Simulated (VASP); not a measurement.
A run of VASP 6.6.1:

INCAR

```
PREC     = Accurate       # precision mode
ENCUT    = 550            # plane-wave cutoff, eV
EDIFF    = 1E-6           # SCF threshold, eV
ISMEAR   = 0              # smearing method
SIGMA    = 0.1            # smearing width, eV
LREAL    = F              # projectors in reciprocal space
LASPH    = T              # aspherical terms in the spheres
NELM     = 300            # most SCF steps
ALGO     = All            # electronic algorithm
ISIF     = 2              # what is computed and relaxed
LWAVE    = F              # write WAVECAR
LCHARG   = T              # write CHGCAR
GGA      = PS             # functional
LVHAR    = T            
NBANDS   = 29             # bands
GGA_COMPAT= F            
ISEARCH  = 1            
KPAR     = 4
```

Contents of KPOINTS:

```
Automatic mesh
0
Gamma
  14 14 14
```

Contents of POSCAR:

```
TiPt3
1.0
    3.7238828076      0.0000000000      0.0000000000
    0.0000000000      3.7238828076      0.0000000000
    0.0000000000      0.0000000000      4.0046362758
Ti Pt
1 3
Direct
    0.0000000000      0.0000000000      0.0000000000
    0.0000000000      0.5000000000      0.5000000000
    0.5000000000      0.0000000000      0.5000000000
    0.5000000000      0.5000000000      0.0000000000
```

Potentials or basis: VASP PAW PBE potentials, release 64 (Ti_sv, Pt).

The run is started by

```console
$ cat potpaw_PBE.64/Ti_sv/POTCAR potpaw_PBE.64/Pt/POTCAR > POTCAR
$ mpirun -np 4 vasp_std > vasp.out
```

Hardware: 4 MPI ranks on Intel(R) Xeon(R) 6975P-C (Granite Rapids), with other jobs on the host.

Q: How long does it take, and how much memory?

A: Wall time 72 s on 4 MPI ranks on Intel(R) Xeon(R) 6975P-C (Granite Rapids) (shared host), peak memory 0.94 GiB a rank. Counts: scf iterations 23, k points 288.
